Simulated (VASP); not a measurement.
# SmCl (P1) in VASP: single point with PBE

Aim: the single point of SmCl with PBE.

Program: VASP 6.6.1. These are calculated values, not measurements. Logs are shortened: lines on timing, memory, paths and dates and some standing lists are left out, and cuts for length are marked.

### Step 1. The cell of the first run

The typed cell holds 2 atoms: a = 3.981 Å, b = 4.039 Å, c = 3.980 Å, α = 90.13°, β = 92.51°, γ = 89.06°.

### Step 2. Single point, PBE

Input file POSCAR:

```
SmCl
1.0
    3.9802800000      0.0328630000     -0.0872780000
    0.0328630000      4.0389800000     -0.0040580000
   -0.0872780000     -0.0040580000      3.9786960000
Sm Cl
1 1
Direct
    0.0257720000      0.9473620000      0.0333920000
    0.4874300000      0.4501950000      0.5880850000
```

Input file INCAR.step1:

```
SYSTEM = SmCl
  ALGO = Normal
  EDIFF = 1E-6
  ENCUT = 520
  GGA = PE
  ISIF = 2
  ISMEAR = -1
  LASPH = .TRUE.
  LCHARG = .TRUE.
  LMAXMIX = 6
  LREAL = .FALSE.
  LWAVE = .FALSE.
  NBANDS = 18
  NELM = 100
  PREC = Accurate
  SIGMA = 0.1
```

Input file KPOINTS.step1:

```
Automatic mesh
0
Gamma
  5 5 5
  0 0 0.5
```

Input file INCAR.step2:

```
SYSTEM = SmCl
  ALGO = Normal
  EDIFF = 1E-6
  ENCUT = 520
  GGA = PE
  ICHARG = 11
  ISIF = 2
  ISMEAR = -5
  LASPH = .TRUE.
  LCHARG = .FALSE.
  LMAXMIX = 6
  LORBIT = 11
  LREAL = .FALSE.
  LWAVE = .FALSE.
  NBANDS = 18
  NEDOS = 1001
  NELM = 100
  PREC = Accurate
  SIGMA = 0.1
```

Input file KPOINTS.step2:

```
k-points
0
G
  8 8 8
  0 0 0
```

Potentials or basis: VASP PAW PBE potentials, release 64 (Sm, Cl).

On the command line:

```
> cat potpaw_PBE.64/Sm/POTCAR potpaw_PBE.64/Cl/POTCAR > POTCAR
> cp INCAR.step1 INCAR
> cp KPOINTS.step1 KPOINTS
> mpirun -np 1 vasp_std > vasp.out
> cp INCAR.step2 INCAR
> cp KPOINTS.step2 KPOINTS
> mpirun -np 1 vasp_std > vasp.out
```

OUTCAR:

```text
SYSTEM = SmCl
   EDIFF = 1E-6
   ENCUT = 520
   GGA = PE
   ICHARG = 11
   ISIF = 2
   ISMEAR = -5
   LASPH = .TRUE.
   LORBIT = 11
   LREAL = .FALSE.
   NELM = 100
   PREC = Accurate

 ion  position               nearest neighbor table
   1  0.026  0.947  0.033-
   2  0.487  0.450  0.588-

  LATTYP: Found a triclinic cell.
 ALAT       =     3.9813724147
 B/A-ratio  =     0.9995686962
 C/A-ratio  =     1.0145033696
 COS(alpha) =     0.0022025203
 COS(beta)  =     0.0164098900
 COS(gamma) =     0.0438497474

  Lattice vectors:

 A1 = (   3.9802800000,   0.0328630000,  -0.0872780000)
 A2 = (   0.0872780000,   0.0040580000,  -3.9786960000)
 A3 = (   0.0328630000,   4.0389800000,  -0.0040580000)

Analysis of symmetry for initial positions (statically):
=====================================================================
 Subroutine PRICEL returns:
 Original cell was already a primitive cell.

 Routine SETGRP: Setting up the symmetry group for a
 triclinic supercell.

 Subroutine GETGRP returns: Found  1 space group operations
 (whereof  1 operations were pure point group operations)
 out of a pool of  2 trial point group operations.

The static configuration has the point symmetry C_1 .

Analysis of symmetry for dynamics (positions and initial velocities):
=====================================================================
 Subroutine PRICEL returns:
 Original cell was already a primitive cell.

 Routine SETGRP: Setting up the symmetry group for a
 triclinic supercell.

 Subroutine GETGRP returns: Found  1 space group operations
 (whereof  1 operations were pure point group operations)
 out of a pool of  2 trial point group operations.

The dynamic configuration has the point symmetry C_1 .

 Subroutine INISYM returns: Found  1 space group operations
 (whereof  1 operations are pure point group operations),
 and found     1 'primitive' translations

----------------------------------------------------------------------------------------

                                     Primitive cell

  volume of cell :      63.9275

  direct lattice vectors                    reciprocal lattice vectors
     3.980280000  0.032863000 -0.087278000     0.251376317 -0.002039775  0.005512194
     0.032863000  4.038980000 -0.004058000    -0.002039775  0.247604067  0.000207794
    -0.087278000 -0.004058000  3.978696000     0.005512194  0.000207794  0.251459759

[... 84 lines left out ...]
   NELM   =    100;   NELMIN=  2; NELMDL=  0     # of ELM steps
   EDIFF  = 0.1E-05   stopping-criterion for ELM
   LREAL  =      F    real-space projection
   EDIFFG = 0.1E-04   stopping-criterion for IOM
   NSW    =      0    number of steps for IOM
   IBRION =     -1    ionic relax: 0-MD 1-quasi-New 2-CG
   NFREE  =      0    steps in history (QN), initial steepest desc. (CG)
   ISIF   =      2    stress and relaxation
   ISYM   =      2    0-nonsym 1-usesym 2-fastsym
   POTIM  = 0.5000    time-step for ionic-motion
   TEBEG  =    0.0;   TEEND  =   0.0 temperature during run
   PSTRESS=    0.0 pullay stress
   NELECT =      23.0000    total number of electrons
   NUPDOWN=      -1.0000    fix difference up-down
   EMIN   =  10.00;   EMAX   =-10.00  energy-range for DOS
   EFERMI =   0.00;   METHOD = LEGACY
   ISMEAR =    -5;   SIGMA  =   0.10  broadening in eV -4-tet -1-fermi 0-gaus
   EFERMI_NEDOS =   21; number of points for ismear=-14 and -15
   IALGO  =     38    algorithm
   IMIX   =      4    mixing-type and parameters
     AMIX     =   0.40;   BMIX     =  1.00
     AMIX_MAG =   1.60;   BMIX_MAG =  1.00
  volume/ion in A,a.u.               =      31.96       215.70
  Fermi-wavevector in a.u.,A,eV,Ry     =   1.164363  2.200326 18.445964  1.355740
  Thomas-Fermi vector in A             =   2.300901
   LORBIT       =     11    0 simple, 1 ext, 2 COOP (PROOUT), +10 PAW based schemes
   GGA     = PE    functional components
   LHFCALC =     F    Hartree Fock is set to
   AEXX    =    0.0000 exact exchange contribution
   IVDW    =     0    specifies the selected vdW correction
   LEPSILON=     F    determine dielectric tensor
   LRPA    =     F    only Hartree local field effects (RPA)
 non-spin polarized calculation
 Fermi weights with tetrahedron method with Bloechl corrections
  energy-cutoff  :      520.00
  volume of cell :       63.93
 maximum number of plane-waves:      1742
 NGX is ok and might be reduce to    30

 number of electron      23.0000002 magnetization

 Free energy of the ion-electron system (eV)
  ---------------------------------------------------
  ext. energy  EPLUGINS =         0.00000000
  ---------------------------------------------------
  free energy    TOTEN  =        -7.89512106 eV

  energy without entropy =       -7.89512106  energy(sigma->0) =       -7.89512106

 E-fermi :   4.0024     XC(G=0):  -8.9260

 val. band max:        4.0050402607   @ k =   0.5000   0.5000   0.0000
 cond. band min:       4.0007141766   @ k =  -0.1250   0.0000   0.2500
 fundamental gap:     -0.0043260841
 Fermi energy:         4.0023918849

 k-point     1 :       0.0000    0.0000    0.0000
  band No.  band energies     occupation
      1     -36.2536      2.00000
      2     -16.0353      2.00000
      3     -16.0035      2.00000
      4     -15.9935      2.00000
      5     -13.3036      2.00000
      6      -1.1673      2.00000
[... 481 lines left out ...]
      5     -13.1103      2.00000
      6      -2.1823      2.00000
[... 10 lines left out ...]
     17       4.8498      0.00000
     18       5.8139      0.00000

 [... further k-points ...]
[... 5 lines left out ...]
  --------------------------------------------------------------------------------------
  -------------------------------------------------------------------------------------
  Total       -5.0548505     -5.0395083     -5.9931885      0.2363687     -0.0264390     -0.6143721
  in kB     -126.6867625   -126.3022499   -150.2037802      5.9239700     -0.6626260    -15.3976496
  external PRESSURE =    -134.3975975 kB  Pullay stress =       0.0000000 kB

 VOLUME and BASIS-vectors are now :
 -----------------------------------------------------------------------------
  energy-cutoff  :      520.00
  volume of cell :       63.93
      direct lattice vectors                 reciprocal lattice vectors
     3.980280000  0.032863000 -0.087278000     0.251376317 -0.002039775  0.005512194
     0.032863000  4.038980000 -0.004058000    -0.002039775  0.247604067  0.000207794
    -0.087278000 -0.004058000  3.978696000     0.005512194  0.000207794  0.251459759

 POSITION                                       TOTAL-FORCE (eV/Angst)
 -----------------------------------------------------------------------------------
      0.13080      3.82709      0.12676         0.119547     -0.002129     -0.174792
      1.90358      1.83196      2.29544        -0.119547      0.002129      0.174792
 -----------------------------------------------------------------------------------
    total drift:                               -0.009566      0.001125      0.015163

  FREE ENERGIE OF THE ION-ELECTRON SYSTEM (eV)
  ---------------------------------------------------
  free  energy   TOTEN  =        -7.8951210633 eV

  energy  without entropy=       -7.8951210633  energy(sigma->0) =       -7.89512106

 total charge

# of ion       s       p       d       f       tot
--------------------------------------------------
    1        2.035   5.574   0.357   5.407  13.373
    2        1.608   3.460   0.000   0.000   5.068
--------------------------------------------------
tot          3.643   9.034   0.357   5.407  18.441
```

OUTCAR.step1:

```text
SYSTEM = SmCl
   EDIFF = 1E-6
   ENCUT = 520
   GGA = PE
   ISIF = 2
   ISMEAR = -1
   LASPH = .TRUE.
[... 730 lines left out ...]
      0.13080      3.82709      0.12676         0.093444      0.001149     -0.134036
      1.90358      1.83196      2.29544        -0.093444     -0.001149      0.134036
 -----------------------------------------------------------------------------------
    total drift:                               -0.000128      0.000213      0.000226

  FREE ENERGIE OF THE ION-ELECTRON SYSTEM (eV)
  ---------------------------------------------------
  free  energy   TOTEN  =        -8.5647215646 eV

  energy  without entropy=       -7.6337470643  energy(sigma->0) =       -8.09923431
```

OSZICAR.step1:

```text
N       E                     dE             d eps       ncg     rms          rms(c)
DAV:   1     0.147585678159E+03    0.14759E+03   -0.82859E+03  2724   0.444E+03
DAV:   2     0.182586455347E+02   -0.12933E+03   -0.12306E+03  2844   0.324E+02
DAV:   3    -0.692811582155E+01   -0.25187E+02   -0.24371E+02  3542   0.139E+02
[... 25 lines left out ...]
DAV:  29    -0.856471166928E+01   -0.84153E-05   -0.11556E-04  3610   0.870E-02    0.715E-02
DAV:  30    -0.856471929937E+01   -0.76301E-05   -0.24761E-05  1740   0.424E-02    0.632E-02
DAV:  31    -0.856471956350E+01   -0.26413E-06   -0.37351E-05  3528   0.702E-02    0.116E-02
DAV:  32    -0.856472073448E+01   -0.11710E-05   -0.71214E-06  1314   0.271E-02    0.406E-02
DAV:  33    -0.856472192179E+01   -0.11873E-05   -0.15701E-06  1540   0.241E-02    0.231E-02
DAV:  34    -0.856472156460E+01    0.35719E-06   -0.17820E-06  1248   0.172E-02
   1 F= -.85647216E+01 E0= -.80992343E+01  d E =-.930975E+00
```

Run time: 7.1 min. Hardware: 1 thread of Intel Xeon Platinum 8375C at 2.90GHz (Ice Lake), shared host; peak memory 0.46 GiB.

What came out:

```
Valence electrons inside the program's atomic spheres : Sm 13.37; Cl 5.07
```

Caveat: spin-orbit coupling is left out, which moves the levels of the heavy elements; an odd number of electrons without spin polarisation forces a metal; a magnetic or distorted state may lie lower; the run has no spin polarisation; semilocal functionals describe open f shells poorly, which spoils levels, moments and volumes; tetrahedron occupations give inexact forces and stress in metals.
